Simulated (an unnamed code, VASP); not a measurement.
# One calculation of Ca2Al2O, two programs

```
CELL_PARAMETERS angstrom
4.37834 0.00000 0.00000
0.00000 4.37834 0.00000
0.00000 0.00000 7.11011
ATOMIC_POSITIONS crystal
Ca 0.00000 0.50000 0.50000
Ca 0.50000 0.00000 0.50000
Al 0.50000 0.50000 0.16926
Al 0.50000 0.50000 0.83074
O 0.00000 0.00000 0.00000
```

Change from the starting cell: species swapped into the LaMg2Si2 type (P4/mmm, No. 123).

Alike in both runs: functional PBE; k mesh 8 × 8 × 6; occupations gaussian, width 0.1 eV; no spin polarisation.

The unnamed code relaxed the structure, and its values are those at the end. VASP's run is a single point on that final structure, the one shown.

```csv
,VASP,unnamed code
version,VASP 6.6.1,unnamed code
potentials or method,"VASP PAW PBE potentials, release 64 (Ca_sv, Al, O)","scalar-relativistic, plane waves, PAW"
plane-wave cutoff (eV),520,420
valence electrons in the cell,32,32
```

|  | VASP | unnamed code | unnamed code less VASP |
| --- | --- | --- | --- |
| gap on the k mesh at the Fermi level (eV) | none | none | - |
| pressure (GPa) | 0.0 | 0.0 | 0.00 |
| rms of the force components (eV/Å) | 0.006 | 0.003 | -0.0023 |

A gap of «none» marks a metal or a gap that the smearing closes. With one functional, cell and mesh, what is left measures potentials, basis and numerics.

Cost of the runs:

|  | unnamed code | VASP |
| --- | --- | --- |
| wall time | 86 s | not given |
| run on | 1 thread | 1 core |
| processor | Intel Xeon at 2.5 GHz (Skylake/Cascade Lake) | Intel Xeon Platinum 8259CL (Skylake/Cascade Lake) |
| launch command | `dft run input.yaml --threads 1 --pin off --max-ram 2560MiB --backend cpu --events-out ev --progress --plain --runs-dir out` | `mpirun -np 1 vasp_std > vasp.out` |

Each run was timed once on a shared host, so it is rough. The unnamed code's time covers its whole relaxation, of 4 steps. The unnamed code was a development build.
